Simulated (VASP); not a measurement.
Wanted: the native input for a VASP 6.6.1 run.

```yaml
Task: single point
Functional: PBE
Potentials_or_basis: VASP PAW PBE potentials, release 64 (Be, Se)
Cutoff: 600 eV
k_mesh: 4 × 4 × 3
Occupations: gaussian, width 0.2 eV
Spin: no spin polarisation
Dipole_correction: no
Further_INCAR_settings: ALGO = Normal; EDIFF = 1e-06; NBANDS = 19
```

The structure of Be2Se3 lies in POSCAR:

```
Be2Se3
1.0
    3.6528076205      0.0000000000      0.0000000000
   -1.8264038103      3.1634241945      0.0000000000
    0.0000000000      0.0000000000      9.6437619715
Be Se
2 3
Direct
    0.0000000000      0.0000000000      0.5000000000
    0.0000000000      0.0000000000      0.0000000000
    0.3333333333      0.6666666667      0.1296215396
    0.3333333333      0.6666666667      0.8703784604
    0.3333333333      0.6666666667      0.5000000000
```

The cell was generated, and may not be a known phase.

These files were run (other wordings do the same):

INCAR

```
SYSTEM = Be2Se3
PREC     = Accurate       ! precision mode
ENCUT    = 600            ! plane-wave cutoff, eV
EDIFF    = 1E-6           ! SCF threshold, eV
ISMEAR   = 0              ! smearing method
SIGMA    = 0.2            ! smearing width, eV
LREAL    = .FALSE.        ! projectors in reciprocal space
LASPH    = .TRUE.         ! aspherical terms in the spheres
NELM     = 120            ! most SCF steps
ALGO     = Normal         ! electronic algorithm
ISIF     = 2              ! what is computed and relaxed
LWAVE    = .FALSE.        ! write WAVECAR
LCHARG   = .TRUE.         ! write CHGCAR
GGA      = PE             ! functional
LELF     = .TRUE.         ! ELF
LVHAR    = .TRUE.       
NBANDS   = 19             ! bands
GGA_COMPAT= .FALSE.
```

KPOINTS

```
regular mesh
0
G
  4 4 3
  0 0 0
```

Potentials or basis: VASP PAW PBE potentials, release 64 (Be, Se).

The run is started by

```bash
$ cat potpaw_PBE.64/Be/POTCAR potpaw_PBE.64/Se/POTCAR > POTCAR
$ mpirun -np 1 vasp_std > vasp.out
```

Results of the run:

```yaml
Pressure: 0.4 GPa
Largest_force: 0.060 eV/Å
Band_gap_on_the_k_mesh: zero (bands 11 and 12 overlap by 0.02 eV)
```

Caveat: the k points lie up to 0.50 Å⁻¹ apart; semilocal functionals underestimate gaps, and a narrow one can read as zero; this functional lacks dispersion, which binds layers or chains, so the pressure and a relaxed spacing across them are unreliable.

Run time: 25 s on 1 thread of Intel Xeon 8481C (shared host), peak memory 0.24 GiB.
